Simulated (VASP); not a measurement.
Li: single point with PBEsol

Crystal: Li.

```
Li
1.0
    -1.71769    1.71769    1.71769
     1.71769   -1.71769    1.71769
     1.71769    1.71769   -1.71769
Li
1
Direct
  0.00000 0.00000 0.00000
```

```
Program                : VASP 6.6.1
Task                   : single point
Functional             : PBEsol
Potentials or basis    : VASP PAW PBE potentials, release 64 (Li_sv)
Cutoff                 : 750 eV
k mesh                 : 16 × 16 × 16
Occupations            : gaussian, width 0.05 eV
Spin                   : no spin polarisation
Dipole correction      : no
Further INCAR settings : ALGO = Normal; EDIFF = 1e-06; NBANDS = 8
```

* Pressure: -0.1 GPa
* Band gap on the k mesh: zero (an odd number of electrons rules out a gap without spin polarisation)

Levels at points of the mesh, in eV from the Fermi level:
```
           k point  band 1  band 2  band 3  band 4  band 5
(0.00, 0.00, 0.00)  -45.89   -3.56   14.64   14.64   14.64
(0.50, 0.00, 0.00)  -45.87    0.25    3.26   10.38   11.86
(0.50, 0.50, 0.50)  -45.86    5.53    5.53    5.53    7.77
```

Wall time 14 s on 1 thread of Intel(R) Xeon(R) Processor (Emerald Rapids) (shared host), peak memory 0.16 GiB.

Caveat: the PAW data sets were made with another functional, which shifts forces and pressure a little.
